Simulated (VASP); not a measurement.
# InGaAs2 (P6mm) in VASP: single point with PBE

Aim: the single point of InGaAs2 with PBE.

All numbers are computed with VASP 6.6.1; they aren't measurements. Logs are shortened: lines on timing, memory, paths and dates and some standing lists are left out, and cuts for length are marked.

### Step 1. The cell of the first run

The structure is hexagonal, space group P6mm (No. 183). The conventional cell has a = 4.884 Å, b = 4.884 Å, c = 4.510 Å, α = 90.00°, β = 90.00°, γ = 120.00°. In (site symmetry 6mm) has 2 Ga at 2.20 to 2.31 Å within 2.9 Å. Within 2.9 Å of Ga (site symmetry 6mm) lie 2 In at 2.20 to 2.31 Å. As (site symmetry 3m) has 3 As at 2.82 Å and 3 Ga at 2.94 Å and 3 In at 3.13 Å within 3.7 Å.

### Step 2. Single point, PBE

File INCAR:

```
SYSTEM = InGaAs2
ALGO = Normal ; EDIFF = 1E-7
ENCUT = 520 ; GGA = PE
ISIF = 2 ; ISMEAR = 0
LASPH = .TRUE. ; LCHARG = .FALSE.
LREAL = .FALSE. ; LWAVE = .FALSE.
NBANDS = 26 ; NELM = 100
PREC = Accurate ; SIGMA = 0.1
```

File KPOINTS:

```
k-points
0
G
  6 6 4
  0 0 0
```

File POSCAR:

```
InGaAs2
1.0
    4.8835890200      0.0000000000      0.0000000000
   -2.4417945100      4.2293121600      0.0000000000
    0.0000000000      0.0000000000      4.5097666900
In Ga As
1 1 2
Direct
    0.0000000000      0.0000000000      0.5811267500
    0.0000000000      0.0000000000      0.0924497600
    0.3333333300      0.6666666700      0.2794590200
    0.6666666700      0.3333333300      0.2794590200
```

Potentials or basis: VASP PAW PBE potentials, release 64 (In_d, Ga_d, As).

Command:

```
cat potpaw_PBE.64/In_d/POTCAR potpaw_PBE.64/Ga_d/POTCAR potpaw_PBE.64/As/POTCAR > POTCAR
mpirun -np 1 vasp_std > vasp.out
```

OUTCAR:

```text
SYSTEM = InGaAs2
   EDIFF = 1E-7
   ENCUT = 520
   GGA = PE
   ISIF = 2
   ISMEAR = 0
   LASPH = .TRUE.
   LREAL = .FALSE.
   NELM = 100
   PREC = Accurate

 ion  position               nearest neighbor table
   1  0.000  0.000  0.581-   2 2.20   2 2.31   3 3.13   4 3.13   4 3.13   3 3.13   4 3.13   3 3.13

   2  0.000  0.000  0.092-   1 2.20   1 2.31
   3  0.333  0.667  0.279-   4 2.82   4 2.82   4 2.82   1 3.13   1 3.13   1 3.13
   4  0.667  0.333  0.279-   3 2.82   3 2.82   3 2.82   1 3.13   1 3.13   1 3.13

  LATTYP: Found a hexagonal cell.
 ALAT       =     4.8835890200
 C/A-ratio  =     0.9234533601

  Lattice vectors:

 A1 = (   4.8835890200,   0.0000000000,   0.0000000000)
 A2 = (  -2.4417945100,   4.2293121600,   0.0000000000)
 A3 = (   0.0000000000,   0.0000000000,   4.5097666900)

Analysis of symmetry for initial positions (statically):
=====================================================================
 Subroutine PRICEL returns:
 Original cell was already a primitive cell.

 Routine SETGRP: Setting up the symmetry group for a
 hexagonal supercell.

 Subroutine GETGRP returns: Found 12 space group operations
 (whereof 12 operations were pure point group operations)
 out of a pool of 24 trial point group operations.

The static configuration has the point symmetry C_6v.

Analysis of symmetry for dynamics (positions and initial velocities):
=====================================================================
 Subroutine PRICEL returns:
 Original cell was already a primitive cell.

 Routine SETGRP: Setting up the symmetry group for a
 hexagonal supercell.

 Subroutine GETGRP returns: Found 12 space group operations
 (whereof 12 operations were pure point group operations)
 out of a pool of 24 trial point group operations.

The dynamic configuration has the point symmetry C_6v.

 Subroutine INISYM returns: Found 12 space group operations
 (whereof 12 operations are pure point group operations),
 and found     1 'primitive' translations

----------------------------------------------------------------------------------------

                                     Primitive cell

  volume of cell :      93.1457

  direct lattice vectors                    reciprocal lattice vectors
     4.883589020  0.000000000  0.000000000     0.204767436  0.118222534  0.000000000
    -2.441794510  4.229312160  0.000000000     0.000000000  0.236445068  0.000000000
     0.000000000  0.000000000  4.509766690     0.000000000  0.000000000  0.221740961

  length of vectors
     4.883589020  4.883589026  4.509766690     0.236445068  0.236445068  0.221740961

  position of ions in fractional coordinates (direct lattice)
     0.000000000  0.000000000  0.581126750
     0.000000000  0.000000000  0.092449760
     0.333333330  0.666666670  0.279459020
     0.666666670  0.333333330  0.279459020

  ion indices of the primitive-cell ions
   primitive index   ion index
                 1           1
                 2           2
                 3           3
                 4           4

----------------------------------------------------------------------------------------

 KPOINTS: k-points

Automatic generation of k-mesh.
 Grid dimensions read from file:
 generate k-points for:    6    6    4

 Generating k-lattice:

  Cartesian coordinates                     Fractional coordinates (reciprocal lattice)
     0.034127906  0.019703756  0.000000000     0.166666667  0.000000000  0.000000000
     0.000000000  0.039407511  0.000000000     0.000000000  0.166666667  0.000000000
     0.000000000  0.000000000  0.055435240     0.000000000  0.000000000  0.250000000

  Length of vectors
     0.039407511  0.039407511  0.055435240

  Shift w.r.t. Gamma in fractional coordinates (k-lattice)
     0.000000000  0.000000000  0.000000000

 Subroutine IBZKPT returns following result:
 ===========================================

 Found     21 irreducible k-points:

 Following reciprocal coordinates:
            Coordinates               Weight
  0.000000  0.000000  0.000000      1.000000
  0.166667  0.000000  0.000000      6.000000
  0.333333 -0.000000  0.000000      6.000000
  0.500000 -0.000000  0.000000      3.000000
  0.166667  0.166667  0.000000      6.000000
  0.333333  0.166667  0.000000     12.000000
[... 13 lines left out ...]
  0.333333  0.166667  0.500000     12.000000
  0.333333  0.333333  0.500000      2.000000
   k-points           NKPTS =     21   k-points in BZ     NKDIM =     21   number of bands    NBANDS=     26
   number of dos      NEDOS =    301   number of ions     NIONS =      4
   total plane-waves  NPLWV =  46656
   dimension x,y,z NGX =    36 NGY =   36 NGZ =   36
   dimension x,y,z NGXF=    72 NGYF=   72 NGZF=   72
   ions per type =               1   1   2
   NGX,Y,Z   is equivalent  to a cutoff of  12.26, 12.26, 13.27 a.u.
   NGXF,Y,Z  is equivalent  to a cutoff of  24.51, 24.51, 26.54 a.u.
 SYSTEM =  InGaAs2
   PREC   = accura    normal or accurate (medium, high low for compatibility)
   ISTART =      0    job   : 0-new  1-cont  2-samecut
   ICHARG =      2    charge: 1-file 2-atom 10-const
   ISPIN  =      1    spin polarized calculation?
   LNONCOLLINEAR =      F non collinear calculations
   LSORBIT =      F    spin-orbit coupling
   LASPH  =      T    aspherical Exc in radial PAW
   ENCUT  =  520.0 eV  38.22 Ry    6.18 a.u.   9.08  9.08  8.39*2*pi/ulx,y,z
   NELM   =    100;   NELMIN=  2; NELMDL= -5     # of ELM steps
   EDIFF  = 0.1E-06   stopping-criterion for ELM
   LREAL  =      F    real-space projection
   EDIFFG = 0.1E-05   stopping-criterion for IOM
   NSW    =      0    number of steps for IOM
   IBRION =     -1    ionic relax: 0-MD 1-quasi-New 2-CG
   NFREE  =      0    steps in history (QN), initial steepest desc. (CG)
   ISIF   =      2    stress and relaxation
   ISYM   =      2    0-nonsym 1-usesym 2-fastsym
   POTIM  = 0.5000    time-step for ionic-motion
   TEBEG  =    0.0;   TEEND  =   0.0 temperature during run
   PSTRESS=    0.0 pullay stress
   NELECT =      36.0000    total number of electrons
   NUPDOWN=      -1.0000    fix difference up-down
   EMIN   =  10.00;   EMAX   =-10.00  energy-range for DOS
   EFERMI =   0.00;   METHOD = LEGACY
   ISMEAR =     0;   SIGMA  =   0.10  broadening in eV -4-tet -1-fermi 0-gaus
   EFERMI_NEDOS =   21; number of points for ismear=-14 and -15
   IALGO  =     38    algorithm
   IMIX   =      4    mixing-type and parameters
     AMIX     =   0.40;   BMIX     =  1.00
     AMIX_MAG =   1.60;   BMIX_MAG =  1.00
  volume/ion in A,a.u.               =      23.29       157.14
  Fermi-wavevector in a.u.,A,eV,Ry     =   1.192490  2.253479 19.347920  1.422032
  Thomas-Fermi vector in A             =   2.328527
   LORBIT       =      0    0 simple, 1 ext, 2 COOP (PROOUT), +10 PAW based schemes
   GGA     = PE    functional components
   LHFCALC =     F    Hartree Fock is set to
   AEXX    =    0.0000 exact exchange contribution
   IVDW    =     0    specifies the selected vdW correction
   LEPSILON=     F    determine dielectric tensor
   LRPA    =     F    only Hartree local field effects (RPA)
 non-spin polarized calculation
 Gauss-broadening in eV      SIGMA  =   0.10
  energy-cutoff  :      520.00
  volume of cell :       93.15
 maximum number of plane-waves:      2528
   NGX = 19   NGY = 19   NGZ = 17

 number of electron      36.0000005 magnetization

 Free energy of the ion-electron system (eV)
  ---------------------------------------------------
  ext. energy  EPLUGINS =         0.00000000
  ---------------------------------------------------
  free energy    TOTEN  =       -12.14912979 eV

  energy without entropy =      -12.14238611  energy(sigma->0) =      -12.14575795

 E-fermi :   5.1122     XC(G=0):  -9.8188

 val. band max:        4.9388174790   @ k =   0.1667   0.1667   0.2500
 cond. band min:       5.1376898349   @ k =   0.1667   0.0000   0.5000
 fundamental gap:      0.1988723559
 Fermi energy:         5.1122070522

 k-point     1 :       0.0000    0.0000    0.0000
  band No.  band energies     occupation
      1     -11.5082      2.00000
      2     -10.6200      2.00000
      3     -10.6200      2.00000
      4     -10.1283      2.00000
      5     -10.1283      2.00000
      6      -9.6762      2.00000
[... 18 lines left out ...]
     25      11.2762      0.00000
     26      11.2889      0.00000

 k-point     2 :       0.1667    0.0000    0.0000
  band No.  band energies     occupation
      1     -11.5081      2.00000
      2     -10.6267      2.00000
      3     -10.6208      2.00000
      4     -10.1315      2.00000
      5     -10.1255      2.00000
      6      -9.6786      2.00000
[... 18 lines left out ...]
     25      11.1664      0.00000
     26      12.2788      0.00000

 k-point     3 :       0.3333   -0.0000    0.0000
  band No.  band energies     occupation
      1     -11.5078      2.00000
      2     -10.6387      2.00000
      3     -10.6225      2.00000
      4     -10.1388      2.00000
      5     -10.1200      2.00000
      6      -9.6837      2.00000
[... 18 lines left out ...]
     25      10.3283      0.00000
     26      11.7048      0.00000

 k-point     4 :       0.5000   -0.0000    0.0000
  band No.  band energies     occupation
      1     -11.5076      2.00000
      2     -10.6441      2.00000
      3     -10.6234      2.00000
      4     -10.1429      2.00000
      5     -10.1172      2.00000
      6      -9.6864      2.00000
[... 18 lines left out ...]
     25      10.9460      0.00000
     26      11.3860      0.00000
[... 409 lines left out ...]
      1     -10.4496      2.00000
      2     -10.2295      2.00000
      3     -10.2166      2.00000
      4     -10.1081      2.00000
      5     -10.0997      2.00000
      6     -10.0714      2.00000
[... 18 lines left out ...]
     25      12.5556      0.00000
     26      13.6031      0.00000

 k-point    20 :       0.3333    0.1667    0.5000
  band No.  band energies     occupation
      1     -10.4482      2.00000
      2     -10.2367      2.00000
      3     -10.2205      2.00000
      4     -10.1102      2.00000
      5     -10.0984      2.00000
      6     -10.0697      2.00000
[... 18 lines left out ...]
     25      12.8354      0.00000
     26      14.2430      0.00000

 k-point    21 :       0.3333    0.3333    0.5000
  band No.  band energies     occupation
      1     -10.4478      2.00000
      2     -10.2306      2.00000
      3     -10.2306      2.00000
      4     -10.1043      2.00000
      5     -10.1043      2.00000
      6     -10.0692      2.00000
[... 18 lines left out ...]
     25      11.7402      0.00000
     26      14.7213      0.00000

------------------------ aborting loop because EDIFF is reached ----------------------------------------

  FORCE on cell =-STRESS in cart. coord.  units (eV):
  Direction    XX          YY          ZZ          XY          YZ          ZX
  --------------------------------------------------------------------------------------
  -------------------------------------------------------------------------------------
  Total        0.3343659      0.3343659     19.5840672     -0.0000000      0.0000000      0.0000000
  in kB        5.7513475      5.7513475    336.8608568     -0.0000000      0.0000000      0.0000000
  external PRESSURE =     116.1211839 kB  Pullay stress =       0.0000000 kB

 VOLUME and BASIS-vectors are now :
 -----------------------------------------------------------------------------
  energy-cutoff  :      520.00
  volume of cell :       93.15
      direct lattice vectors                 reciprocal lattice vectors
     4.883589020  0.000000000  0.000000000     0.204767436  0.118222534  0.000000000
    -2.441794510  4.229312160  0.000000000     0.000000000  0.236445068  0.000000000
     0.000000000  0.000000000  4.509766690     0.000000000  0.000000000  0.221740961

 POSITION                                       TOTAL-FORCE (eV/Angst)
 -----------------------------------------------------------------------------------
      0.00000      0.00000      2.62075         0.000000      0.000000      2.474885
      0.00000      0.00000      0.41693        -0.000000      0.000000     -2.374583
     -0.00000      2.81954      1.26029        -0.000000     -0.000000     -0.050151
      2.44179      1.40977      1.26029         0.000000     -0.000000     -0.050151
 -----------------------------------------------------------------------------------
    total drift:                                0.000000      0.000000      0.001567

  FREE ENERGIE OF THE ION-ELECTRON SYSTEM (eV)
  ---------------------------------------------------
  free  energy   TOTEN  =       -12.1491297937 eV

  energy  without entropy=      -12.1423861082  energy(sigma->0) =      -12.14575795
```

It took 36 s on 1 thread of Intel Xeon Platinum 8488C (Sapphire Rapids), shared host; peak memory 0.23 GiB.

What came out:

```
Free energy            : -12.1491 eV
Pressure               : 11.6 GPa
Largest force          : 2.475 eV/Å
Band gap on the k mesh : zero (band 18 reaches 6.22 eV, above the bottom of band 19 at 3.63 eV)
```

Forces on the atoms (eV/Å):
```
In   0.000  0.000  2.475
Ga   0.000  0.000 -2.375
As   0.000  0.000 -0.050
As   0.000  0.000 -0.050
```

Caveat: spin-orbit coupling is left out, which moves the levels of the heavy elements; forces of over 1 eV/Å act on the atoms, so gaps and moduli don't describe the material at rest.
